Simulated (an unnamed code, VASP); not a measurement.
## Two plane-wave programs on HfN

```
Hf N
1.0
     0.00000    2.23447    2.23447
     2.23447    0.00000    2.23447
     2.23447    2.23447    0.00000
Hf N
1 1
Direct
  0.00000 0.00000 0.00000
  0.50000 0.50000 0.50000
```

Alike in both runs: functional LDA; k mesh 16 × 16 × 16; occupations fermi-dirac, width 0.15 eV; no spin polarisation.

The unnamed code relaxed the structure, and its values are those at the end. VASP's run is a single point on that final structure, the one shown.

|  | VASP | unnamed code |
| --- | --- | --- |
| version | VASP 6.6.1 | unnamed code |
| potentials or method | VASP PAW LDA potentials, release 64 (Hf_pv, N), cutoff 520 eV | scalar-relativistic, plane waves, PAW |
| valence electrons in the cell | 15 | 31 |

|  | VASP | unnamed code | unnamed code less VASP |
| --- | --- | --- | --- |
| gap on the k mesh at the Fermi level (eV) | none | none | - |
| pressure (GPa) | -1.3 | 0.0 | +1.25 |

LDA's correlation is that of Perdew and Zunger in VASP and of Perdew and Wang (1992) in the unnamed code. A gap of «none» marks a metal or a gap that the smearing closes. VASP's potentials hold 15 valence electrons a cell and the unnamed code's 31, so a difference there can come from the potentials and not from the codes.

Spin-orbit coupling is off throughout.

Run times:

|  | unnamed code | VASP |
| --- | --- | --- |
| wall time | 4.3 s | not given |
| run on | 4 threads | 1 core |
| processor | AMD EPYC 7R43 (Zen 3) | Intel Xeon Platinum 8259CL (Skylake/Cascade Lake) |
| launch command | `dft run input.yaml --threads 4 --pin off --max-ram 10240MiB --backend cpu --events-out ev --progress --plain --runs-dir out` | `mpirun -np 1 vasp_std > vasp.out` |

Each run was timed once on a shared host, so it is rough. The unnamed code's time covers its whole relaxation, of 4 steps. The unnamed code was a development build. These times show the scale of the cost.
